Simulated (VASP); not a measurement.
Input of a VASP 6.6.1 run:

INCAR

```
ALGO = Normal
EDIFF = 1E-7
EDIFFG = -0.001
ENCUT = 500
GGA_COMPAT = False
IBRION = 2
ISIF = 3
ISMEAR = -1
LASPH = True
LCHARG = False
LREAL = False
LWAVE = False
NELM = 120
NELMIN = 4
NSW = 80
PREC = Accurate
SIGMA = 0.15
```

The input KPOINTS:

```
k-points
0
Gamma
  12 12 12
```

The input POSCAR:

```
Hf
1.0
    0.0000000000      2.1774274017      2.1774274017
    2.1774274017      0.0000000000      2.1774274017
    2.1774274017      2.1774274017      0.0000000000
Hf
1
Direct
    0.0000000000      0.0000000000      0.0000000000
```

Potentials or basis: VASP PAW LDA potentials, release 64 (Hf_pv).

Launch:

```bash
$ cat potpaw_LDA.64/Hf_pv/POTCAR > POTCAR
$ mpirun -np 1 vasp_std > vasp.out
```

Question: Estimate the relaxed volume.

Answer: 20.80 Å³/atom.

Question: Predict the band gap on the k mesh.

Answer: Zero (bands 5 and 6 overlap by 1.75 eV).

Question: Estimate the relaxed cell.

Answer: a = 3.087 Å, b = 3.087 Å, c = 3.087 Å, α = 60.00°, β = 60.00°, γ = 60.00°.

Question: Predict the space group after relaxing (to 0.1 Å).

Answer: Fm-3m (No. 225).

Step by step:
```
step  energy change (eV)  largest force (eV/Å)  pressure (GPa)  volume (Å³)
   1              0.0000                0.0000            0.85        20.65
   2              0.0001                0.0000           -0.95        20.98
   3             -0.0004                0.0000            0.00        20.80
```

Caveat: spin-orbit coupling is left out, which moves the levels of the heavy elements.

The LDA cell relaxation behind this needed 34 s of wall time on one MPI rank of Intel Xeon 8259CL. The host was shared with other jobs.
